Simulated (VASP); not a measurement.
# AlN (Fm-3m) in VASP: notebook

The runs below take AlN through single point, with PBE, r2SCAN.

All numbers are computed with VASP 6.6.1; they aren't measurements. Logs are shortened: lines on timing, memory, paths and dates and some standing lists are left out, and cuts for length are marked.

**1. The cell of the first run**

Symmetry: Fm-3m, No. 225, cubic system. The conventional cell has a = 4.038 Å, b = 4.038 Å, c = 4.038 Å, α = 90.00°, β = 90.00°, γ = 90.00°. Within 2.7 Å of Al (site symmetry m-3m) lie 6 N at 2.02 Å. Within 2.7 Å of N (site symmetry m-3m) lie 6 Al at 2.02 Å.

**2. Single point, PBE**

File INCAR:

```
SYSTEM = AlN
PREC = Accurate ; ENCUT = 600
EDIFF = 1E-6 ; ISMEAR = 0
SIGMA = 0.01 ; LREAL = .FALSE.
LASPH = .TRUE. ; NELM = 120
ALGO = Normal ; ISIF = 2
LWAVE = .FALSE. ; LCHARG = .FALSE.
GGA = PE ; NBANDS = 11
GGA_COMPAT = .FALSE.
```

File KPOINTS:

```
regular mesh
0
G
  6 6 6
  0 0 0
```

File POSCAR:

```
AlN
1.0
    0.0000000000      2.0188684454      2.0188684454
    2.0188684454      0.0000000000      2.0188684454
    2.0188684454      2.0188684454      0.0000000000
Al N
1 1
Direct
    0.0000000000      0.0000000000      0.0000000000
    0.5000000000      0.5000000000      0.5000000000
```

Potentials or basis: VASP PAW PBE potentials, release 64 (Al, N).

The run is started by

```console
> cat potpaw_PBE.64/Al/POTCAR potpaw_PBE.64/N/POTCAR > POTCAR
> mpirun -np 1 vasp_std > vasp.out
```

OUTCAR:

```text
SYSTEM = AlN
   PREC = Accurate
   ENCUT = 600
   EDIFF = 1E-6
   ISMEAR = 0
   LREAL = .FALSE.
   LASPH = .TRUE.
   NELM = 120
   ISIF = 2
   GGA = PE

 ion  position               nearest neighbor table
   1  0.000  0.000  0.000-   2 2.02   2 2.02   2 2.02   2 2.02   2 2.02   2 2.02
   2  0.500  0.500  0.500-   1 2.02   1 2.02   1 2.02   1 2.02   1 2.02   1 2.02

  LATTYP: Found a face centered cubic cell.
 ALAT       =     4.0377368908

  Lattice vectors:

 A1 = (   0.0000000000,   2.0188684454,   2.0188684454)
 A2 = (   2.0188684454,   0.0000000000,   2.0188684454)
 A3 = (   2.0188684454,   2.0188684454,   0.0000000000)

Analysis of symmetry for initial positions (statically):
=====================================================================
 Subroutine PRICEL returns:
 Original cell was already a primitive cell.

 Routine SETGRP: Setting up the symmetry group for a
 face centered cubic supercell.

 Subroutine GETGRP returns: Found 48 space group operations
[... 9 lines left out ...]

 Routine SETGRP: Setting up the symmetry group for a
 face centered cubic supercell.

 Subroutine GETGRP returns: Found 48 space group operations
 (whereof 48 operations were pure point group operations)
 out of a pool of 48 trial point group operations.

The dynamic configuration has the point symmetry O_h .

 Subroutine INISYM returns: Found 48 space group operations
 (whereof 48 operations are pure point group operations),
 and found     1 'primitive' translations

----------------------------------------------------------------------------------------

                                     Primitive cell

  volume of cell :      16.4571

  direct lattice vectors                    reciprocal lattice vectors
     0.000000000  2.018868445  2.018868445    -0.247663488  0.247663488  0.247663488
     2.018868445  0.000000000  2.018868445     0.247663488 -0.247663488  0.247663488
     2.018868445  2.018868445  0.000000000     0.247663488  0.247663488 -0.247663488

  length of vectors
     2.855111136  2.855111136  2.855111136     0.428965744  0.428965744  0.428965744

  position of ions in fractional coordinates (direct lattice)
     0.000000000  0.000000000  0.000000000
     0.500000000  0.500000000  0.500000000

  ion indices of the primitive-cell ions
   primitive index   ion index
                 1           1
                 2           2

----------------------------------------------------------------------------------------

 KPOINTS: regular mesh

Automatic generation of k-mesh.
 Grid dimensions read from file:
[... 65 lines left out ...]
   TEBEG  =    0.0;   TEEND  =   0.0 temperature during run
   PSTRESS=    0.0 pullay stress
   NELECT =       8.0000    total number of electrons
   NUPDOWN=      -1.0000    fix difference up-down
   EMIN   =  10.00;   EMAX   =-10.00  energy-range for DOS
   EFERMI =   0.00;   METHOD = LEGACY
   ISMEAR =     0;   SIGMA  =   0.01  broadening in eV -4-tet -1-fermi 0-gaus
   EFERMI_NEDOS =   21; number of points for ismear=-14 and -15
   IALGO  =     38    algorithm
   IMIX   =      4    mixing-type and parameters
     AMIX     =   0.40;   BMIX     =  1.00
     AMIX_MAG =   1.60;   BMIX_MAG =  1.00
  volume/ion in A,a.u.               =       8.23        55.53
  Fermi-wavevector in a.u.,A,eV,Ry     =   1.287222  2.432497 22.544046  1.656941
  Thomas-Fermi vector in A             =   2.419249
   LORBIT       =      0    0 simple, 1 ext, 2 COOP (PROOUT), +10 PAW based schemes
   GGA     = PE    functional components
   LHFCALC =     F    Hartree Fock is set to
   AEXX    =    0.0000 exact exchange contribution
   IVDW    =     0    specifies the selected vdW correction
   LEPSILON=     F    determine dielectric tensor
   LRPA    =     F    only Hartree local field effects (RPA)
 non-spin polarized calculation
 Gauss-broadening in eV      SIGMA  =   0.01
  energy-cutoff  :      600.00
  volume of cell :       16.46
 maximum number of plane-waves:       568
   NGX = 11   NGY = 11   NGZ = 11

 number of electron       7.9999999 magnetization

 Free energy of the ion-electron system (eV)
  ---------------------------------------------------
  ext. energy  EPLUGINS =         0.00000000
  ---------------------------------------------------
  free energy    TOTEN  =       -14.53499159 eV

  energy without entropy =      -14.53499159  energy(sigma->0) =      -14.53499159

 E-fermi :  10.1736     XC(G=0): -12.3038

 val. band max:       10.0216198428   @ k =   0.0000   0.0000   0.0000
 cond. band min:      14.6624411926   @ k =   0.5000   0.5000   0.0000
 fundamental gap:      4.6408213499
 Fermi energy:        10.1735824006

 k-point     1 :       0.0000    0.0000    0.0000
  band No.  band energies     occupation
      1      -7.5710      2.00000
      2      10.0216      2.00000
      3      10.0216      2.00000
      4      10.0216      2.00000
      5      15.7585      0.00000
      6      22.1974      0.00000
      7      22.1974      0.00000
      8      22.1974      0.00000
      9      27.3494      0.00000
     10      27.8366      0.00000
     11      27.8366      0.00000
[... 197 lines left out ...]
 k-point    16 :      -0.3333    0.5000    0.1667
  band No.  band energies     occupation
      1      -3.1863      2.00000
      2       3.3760      2.00000
      3       5.4679      2.00000
      4       6.3453      2.00000
      5      16.9996      0.00000
      6      18.3444      0.00000
      7      22.7038      0.00000
      8      23.7340      0.00000
      9      28.1046      0.00000
     10      31.7020      0.00000
     11      34.9755      0.00000

------------------------ aborting loop because EDIFF is reached ----------------------------------------

  FORCE on cell =-STRESS in cart. coord.  units (eV):
  Direction    XX          YY          ZZ          XY          YZ          ZX
  --------------------------------------------------------------------------------------
  -------------------------------------------------------------------------------------
  Total        0.6116299      0.6116299      0.6116299     -0.0000000      0.0000000     -0.0000000
  in kB       59.5449877     59.5449877     59.5449877     -0.0000000      0.0000000     -0.0000000
  external PRESSURE =      59.5449877 kB  Pullay stress =       0.0000000 kB

 VOLUME and BASIS-vectors are now :
 -----------------------------------------------------------------------------
  energy-cutoff  :      600.00
  volume of cell :       16.46
      direct lattice vectors                 reciprocal lattice vectors
     0.000000000  2.018868445  2.018868445    -0.247663488  0.247663488  0.247663488
     2.018868445  0.000000000  2.018868445     0.247663488 -0.247663488  0.247663488
     2.018868445  2.018868445  0.000000000     0.247663488  0.247663488 -0.247663488

 POSITION                                       TOTAL-FORCE (eV/Angst)
 -----------------------------------------------------------------------------------
      0.00000      0.00000      0.00000        -0.000000     -0.000000     -0.000000
      2.01887      2.01887      2.01887         0.000000      0.000000      0.000000
 -----------------------------------------------------------------------------------
    total drift:                               -0.000000     -0.000000      0.000000

  FREE ENERGIE OF THE ION-ELECTRON SYSTEM (eV)
  ---------------------------------------------------
  free  energy   TOTEN  =       -14.5349915908 eV

  energy  without entropy=      -14.5349915908  energy(sigma->0) =      -14.53499159
```

It took 4.1 s on 1 thread of Intel Xeon Platinum 8488C (Sapphire Rapids), shared host; peak memory 0.13 GiB.

What came out:

```
Free energy            : -14.5350 eV
Pressure               : 6.0 GPa
Band gap on the k mesh : 4.64 eV, indirect (least direct gap 5.74 eV)
```

Caveat: the k points lie up to 0.45 Å⁻¹ apart. A k mesh can miss the band edges.

**3. Single point, r2SCAN**

POSCAR is that of step 2.

File INCAR.step1:

```
SYSTEM = AlN
PREC = Accurate ; ENCUT = 660
ISMEAR = 0 ; SIGMA = 0.01
LREAL = .False. ; LASPH = .True.
NELM = 120 ; NBANDS = 11
GGA = PE ; ALGO = Normal
EDIFF = 1E-5 ; LWAVE = .True.
LCHARG = .False. ; GGA_COMPAT = .False.
```

File INCAR.step2:

```
SYSTEM = AlN
PREC = Accurate ; ENCUT = 660
EDIFF = 1E-6 ; ISMEAR = 0
SIGMA = 0.01 ; LREAL = .False.
LASPH = .True. ; NELM = 120
ALGO = Normal ; ISIF = 2
LWAVE = .False. ; LCHARG = .False.
METAGGA = R2SCAN ; LMIXTAU = .True.
NBANDS = 11 ; ISTART = 1
GGA_COMPAT = .False.
```

File KPOINTS:

```
Automatic mesh
0
Gamma
  4 4 4
  0 0 0
```

Potentials or basis: VASP PAW PBE potentials, release 64 (Al, N).

The run is started by

```console
> cat potpaw_PBE.64/Al/POTCAR potpaw_PBE.64/N/POTCAR > POTCAR
> cp INCAR.step1 INCAR
> mpirun -np 1 vasp_std > vasp.out
> cp INCAR.step2 INCAR
> mpirun -np 1 vasp_std > vasp.out
```

Wall time 10 s (1 thread of Intel Xeon Platinum 8488C (Sapphire Rapids), shared host); peak memory 0.14 GiB.

Results (log left out):

```yaml
Free_energy: -18.8225 eV
Pressure: -0.5 GPa
Band_gap_on_the_k_mesh: 5.48 eV, indirect (least direct gap 6.57 eV)
```

Levels at points of the mesh, in eV from the valence-band top:
| k point | band 2 | band 3 | band 4 | band 5 | band 6 | band 7 |
| --- | --- | --- | --- | --- | --- | --- |
| (0.00, 0.00, 0.00) | 0.00 | 0.00 | 0.00 | 6.57 | 12.89 | 12.89 |
| (0.50, 0.00, 0.00) | -8.49 | -1.17 | -1.17 | 6.91 | 11.90 | 11.90 |
| (0.50, 0.50, 0.00) | -7.59 | -2.92 | -2.92 | 5.48 | 5.94 | 15.42 |

Caveat: the k points lie up to 0.67 Å⁻¹ apart; the PAW data sets were made with another functional, which shifts forces and pressure a little.

**4. Single point, r2SCAN**

POSCAR is that of step 3.

File INCAR.step1:

```
  PREC = Accurate
  ENCUT = 660
  ISMEAR = 0
  SIGMA = 0.01
  LREAL = F
  LASPH = T
  NELM = 120
  NBANDS = 11
  GGA = PE
  ALGO = Normal
  EDIFF = 1E-5
  LWAVE = T
  LCHARG = F
  GGA_COMPAT = F
```

File INCAR.step2:

```
  PREC = Accurate
  ENCUT = 660
  EDIFF = 1E-6
  ISMEAR = 0
  SIGMA = 0.01
  LREAL = F
  LASPH = T
  NELM = 120
  ALGO = Normal
  ISIF = 2
  LWAVE = F
  LCHARG = F
  METAGGA = R2SCAN
  LMIXTAU = T
  NBANDS = 11
  ISTART = 1
  GGA_COMPAT = F
```

File KPOINTS:

```
regular mesh
0
Gamma
  6 6 6
```

The run is started by

```console
> cat potpaw_PBE.64/Al/POTCAR potpaw_PBE.64/N/POTCAR > POTCAR
> cp INCAR.step1 INCAR
> mpirun -np 1 vasp_std > vasp.out
> cp INCAR.step2 INCAR
> mpirun -np 1 vasp_std > vasp.out
```

Wall time 15 s (1 thread of Intel Xeon Platinum 8488C (Sapphire Rapids), shared host); peak memory 0.14 GiB.

It converged, with:

* Free energy: -18.8921 eV
* Pressure: -0.7 GPa
* Band gap on the k mesh: 5.52 eV, indirect (least direct gap 6.58 eV)

Levels at points of the mesh, in eV from the valence-band top:
| k point | band 1 | band 2 | band 3 | band 4 | band 5 | band 6 | band 7 | band 8 | band 9 |
| --- | --- | --- | --- | --- | --- | --- | --- | --- | --- |
| (0.00, 0.00, 0.00) | -18.44 | 0.00 | 0.00 | 0.00 | 6.58 | 12.92 | 12.92 | 12.92 | 18.61 |
| (0.50, 0.00, 0.00) | -15.18 | -8.47 | -1.16 | -1.16 | 6.94 | 11.94 | 11.94 | 14.70 | 17.52 |
| (0.50, 0.50, 0.00) | -14.21 | -7.58 | -2.91 | -2.91 | 5.52 | 5.97 | 15.42 | 18.77 | 18.77 |

Caveat: the k points lie up to 0.45 Å⁻¹ apart; the PAW data sets were made with another functional, which shifts forces and pressure a little. A k mesh can miss the band edges.

**5. Single point, PBE**

File INCAR:

```
SYSTEM = AlN
ALGO = Normal
EDIFF = 1E-6
ENCUT = 600
GGA = PE
GGA_COMPAT = .False.
ISIF = 2
ISMEAR = 0
LASPH = .True.
LCHARG = .False.
LREAL = .False.
LWAVE = .False.
NBANDS = 11
NELM = 120
PREC = Accurate
SIGMA = 0.01
```

File KPOINTS:

```
k-points
0
Gamma
  12 12 12
  0 0 0
```

POSCAR is that of step 4.

The run is started by

```console
> cat potpaw_PBE.64/Al/POTCAR potpaw_PBE.64/N/POTCAR > POTCAR
> mpirun -np 1 vasp_std > vasp.out
```

It took 6.9 s on 1 thread of Intel Xeon Platinum 8488C (Sapphire Rapids), shared host; peak memory 0.14 GiB.

Results (log left out):

| Quantity | Value |
| --- | --- |
| Free energy | -14.5401 eV |
| Pressure | 6.0 GPa |
| Band gap on the k mesh | 4.65 eV, indirect (least direct gap 5.74 eV) |

Levels at points of the mesh, in eV from the valence-band top:
```csv
k point,band 1,band 2,band 3,band 4,band 5,band 6,band 7,band 8
"(0.00, 0.00, 0.00)",-17.59,0.00,0.00,0.00,5.74,12.18,12.18,12.18
"(0.50, 0.00, 0.00)",-14.31,-8.33,-1.08,-1.08,6.16,11.03,11.03,13.36
"(0.50, 0.50, 0.00)",-13.33,-7.41,-2.81,-2.81,4.65,5.30,14.10,17.31
```

**6. The runs side by side**

```tsv
level	k mesh	cutoff (eV)	gap on the mesh (eV)	pressure (GPa)
PBE	6 × 6 × 6	600	4.64	6.0
r2SCAN	4 × 4 × 4	660	5.48	-0.5
r2SCAN	6 × 6 × 6	660	5.52	-0.7
PBE	12 × 12 × 12	600	4.65	6.0
```

Alike in all rows: task single point; potentials or basis VASP PAW PBE potentials, release 64 (Al, N); no spin polarisation; cell as given; smearing gaussian 0.01 eV.

Caveats: some runs use coarse meshes; the PAW data sets were made with another functional, which shifts forces and pressure a little (some runs).

Absolute energies hang on the potentials; compare differences alone.
